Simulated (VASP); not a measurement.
# B2F (P3m1) in VASP: a series of runs, part 2 of 2

VASP 6.6.1. Earlier steps stand in the parts before.

**3. Single point, PBE, collinear spin**

This run uses another cell than the first one, of 9.86 Å³/atom.

Contents of INCAR:

```
PREC     = Accurate       # precision mode
ENCUT    = 600            # plane-wave cutoff, eV
EDIFF    = 1E-6           # SCF threshold, eV
ISMEAR   = 0              # smearing method
SIGMA    = 0.1            # smearing width, eV
LREAL    = False          # projectors in reciprocal space
LASPH    = True           # aspherical terms in the spheres
NELM     = 200            # most SCF steps
ALGO     = Normal         # electronic algorithm
ISIF     = 2              # what is computed and relaxed
LWAVE    = False          # write WAVECAR
LCHARG   = True           # write CHGCAR
ISPIN    = 2              # spin polarisation
MAGMOM   = 0 0 1          # initial moments
LORBIT   = 11             # projections on sites
GGA      = PE             # functional
LELF     = True           # ELF
LVHAR    = True         
NBANDS   = 18             # bands
GGA_COMPAT= False
```

Contents of KPOINTS:

```
Automatic mesh
0
Gamma
  6 6 6
```

Contents of POSCAR:

```
B2F
1.0
    3.1271659300      0.0000000000      0.0000000000
   -1.5635829700      2.7082051400      0.0000000000
    0.0000000000      0.0000000000      3.4922626600
B F
2 1
Direct
    0.3333333300      0.6666666700      0.9433613900
    0.0000000000      0.0000000000      0.6601874600
    0.0000000000      0.0000000000      0.1822378000
```

Potentials or basis: VASP PAW PBE potentials, release 64 (B, F).

On the command line:

```
cat potpaw_PBE.64/B/POTCAR potpaw_PBE.64/F/POTCAR > POTCAR
mpirun -np 1 vasp_std > vasp.out
```

OUTCAR:

```text
PREC = Accurate
   ENCUT = 600
   EDIFF = 1E-6
   ISMEAR = 0
   LREAL = False
   LASPH = True
   NELM = 200
   ISIF = 2
   ISPIN = 2
   LORBIT = 11
   GGA = PE

 ion  position               nearest neighbor table
   1  0.333  0.667  0.943-   3 1.99   3 1.99   3 1.99   2 2.06   2 2.06   2 2.06
   2  0.000  0.000  0.660-   3 1.67   3 1.82   1 2.06   1 2.06   1 2.06
   3  0.000  0.000  0.182-   2 1.67   2 1.82   1 1.99   1 1.99   1 1.99

  LATTYP: Found a hexagonal cell.
 ALAT       =     3.1271659300
 C/A-ratio  =     1.1167500344

  Lattice vectors:

 A1 = (   3.1271659300,   0.0000000000,   0.0000000000)
 A2 = (  -1.5635829700,   2.7082051400,   0.0000000000)
 A3 = (   0.0000000000,   0.0000000000,   3.4922626600)

Analysis of symmetry for initial positions (statically):
=====================================================================
 Subroutine PRICEL returns:
[... 1208 lines left out ...]
     17      25.6482      0.00000
     18      27.8538      0.00000

 [... further k-points ...]

------------------------ aborting loop because EDIFF is reached ----------------------------------------

  FORCE on cell =-STRESS in cart. coord.  units (eV):
  Direction    XX          YY          ZZ          XY          YZ          ZX
  --------------------------------------------------------------------------------------
  -------------------------------------------------------------------------------------
  Total       -1.8127914     -1.8127914      5.9972380      0.0000000      0.0000000     -0.0000000
  in kB      -98.2017073    -98.2017075    324.8796278      0.0000002      0.0000000     -0.0000000
  external PRESSURE =      42.8254043 kB  Pullay stress =       0.0000000 kB

 VOLUME and BASIS-vectors are now :
 -----------------------------------------------------------------------------
  energy-cutoff  :      600.00
  volume of cell :       29.58
      direct lattice vectors                 reciprocal lattice vectors
     3.127165930  0.000000000  0.000000000     0.319778362  0.184624124  0.000000000
    -1.563582970  2.708205140  0.000000000     0.000000000  0.369248247  0.000000000
     0.000000000  0.000000000  3.492262660     0.000000000  0.000000000  0.286347305

 POSITION                                       TOTAL-FORCE (eV/Angst)
 -----------------------------------------------------------------------------------
     -0.00000      1.80547      3.29447        -0.000000      0.000000     -7.111769
      0.00000      0.00000      2.30555         0.000000     -0.000000      0.368932
      0.00000      0.00000      0.63642         0.000000     -0.000000      6.742838
 -----------------------------------------------------------------------------------
    total drift:                                0.000000      0.000000      0.000191

  FREE ENERGIE OF THE ION-ELECTRON SYSTEM (eV)
  ---------------------------------------------------
  free  energy   TOTEN  =       -10.8564813731 eV

  energy  without entropy=      -10.8518208435  energy(sigma->0) =      -10.85415111

 total charge

# of ion       s       p       d       tot
------------------------------------------
    1        0.721   0.757   0.000   1.478
    2        0.709   0.812   0.000   1.521
    3        1.795   4.268   0.000   6.063
--------------------------------------------------
tot          3.225   5.837   0.000   9.062

 magnetization (x)

# of ion       s       p       d       tot
------------------------------------------
    1       -0.000  -0.000   0.000  -0.000
    2        0.000   0.000   0.000   0.000
    3        0.000   0.000   0.000   0.000
--------------------------------------------------
tot         -0.000  -0.000   0.000  -0.000
```

OSZICAR:

```text
N       E                     dE             d eps       ncg     rms          rms(c)
DAV:   1     0.397555202046E+02    0.39756E+02   -0.67643E+03  2456   0.736E+02
DAV:   2    -0.973256699396E+01   -0.49488E+02   -0.46706E+02  3156   0.168E+02
DAV:   3    -0.111230995778E+02   -0.13905E+01   -0.13819E+01  2828   0.233E+01
DAV:   4    -0.111272816819E+02   -0.41821E-02   -0.41818E-02  2912   0.142E+00
DAV:   5    -0.111272948375E+02   -0.13156E-04   -0.13155E-04  2706   0.717E-02    0.767E+00
DAV:   6    -0.109131861109E+02    0.21411E+00   -0.11320E+00  2590   0.531E+00    0.211E+00
DAV:   7    -0.108565157893E+02    0.56670E-01   -0.16445E-01  2842   0.207E+00    0.962E-01
DAV:   8    -0.108548223101E+02    0.16935E-02   -0.17764E-02  2746   0.919E-01    0.412E-01
DAV:   9    -0.108559001625E+02   -0.10779E-02   -0.19311E-03  2628   0.297E-01    0.210E-01
DAV:  10    -0.108563270634E+02   -0.42690E-03   -0.34807E-04  2610   0.135E-01    0.970E-02
DAV:  11    -0.108564699227E+02   -0.14286E-03   -0.69548E-05  2650   0.601E-02    0.207E-02
DAV:  12    -0.108564771677E+02   -0.72451E-05   -0.78765E-06  2666   0.197E-02    0.902E-03
DAV:  13    -0.108564808700E+02   -0.37022E-05   -0.35920E-06  2572   0.126E-02    0.338E-03
DAV:  14    -0.108564813731E+02   -0.50311E-06   -0.45713E-07  2078   0.494E-03
   1 F= -.10856481E+02 E0= -.10854151E+02  d E =-.466053E-02  mag=     0.0000
```

Run time: 34 s. Hardware: 1 thread of Intel Xeon 8481C, shared host; peak memory 0.18 GiB.

What came out:

```
Free energy                                           : -10.8565 eV
Pressure                                              : 4.3 GPa
Largest force                                         : 7.112 eV/Å
Net moment                                            : 0.00 μB per cell
Valence electrons inside the program's atomic spheres : B 1.48, 1.52; F 6.06
```

Forces in eV/Å, atoms in the order of the input:
```
B    0.000  0.000 -7.112
B    0.000  0.000  0.369
F    0.000  0.000  6.743
```

Stress tensor (GPa, compression positive):
```
-9.82  0.00  0.00
 0.00 -9.82  0.00
 0.00  0.00 32.49
```

Levels at points of the mesh, in eV from the Fermi level:
Spin up:
| k point | band 2 | band 3 | band 4 | band 5 | band 6 | band 7 | band 8 | band 9 | band 10 | band 11 |
| --- | --- | --- | --- | --- | --- | --- | --- | --- | --- | --- |
| (0.00, 0.00, 0.00) | -11.30 | -8.74 | -8.18 | -8.18 | -0.28 | 2.19 | 2.19 | 5.27 | 5.40 | 5.40 |
| (0.50, 0.00, 0.00) | -10.95 | -10.71 | -8.73 | -5.29 | -3.38 | 0.92 | 1.32 | 4.91 | 6.46 | 7.77 |
| (0.00, 0.00, 0.50) | -12.97 | -7.97 | -7.97 | -4.83 | -2.63 | 1.49 | 1.49 | 4.89 | 5.55 | 5.55 |
| (0.50, 0.00, 0.50) | -11.64 | -10.21 | -8.42 | -5.49 | -1.89 | -0.22 | 0.60 | 3.61 | 6.39 | 7.23 |
Spin down:
```tsv
k point	band 4	band 5	band 6	band 7	band 8	band 9
(0.00, 0.00, 0.00)	-8.18	-8.18	-0.28	2.19	2.19	5.27
(0.50, 0.00, 0.00)	-8.73	-5.29	-3.38	0.92	1.32	4.91
(0.00, 0.00, 0.50)	-7.97	-4.83	-2.63	1.49	1.49	4.89
(0.50, 0.00, 0.50)	-8.42	-5.49	-1.89	-0.22	0.60	3.61
```

Caveat: the k points lie up to 0.39 Å⁻¹ apart; forces of over 1 eV/Å act on the atoms, so gaps and moduli don't describe the material at rest.
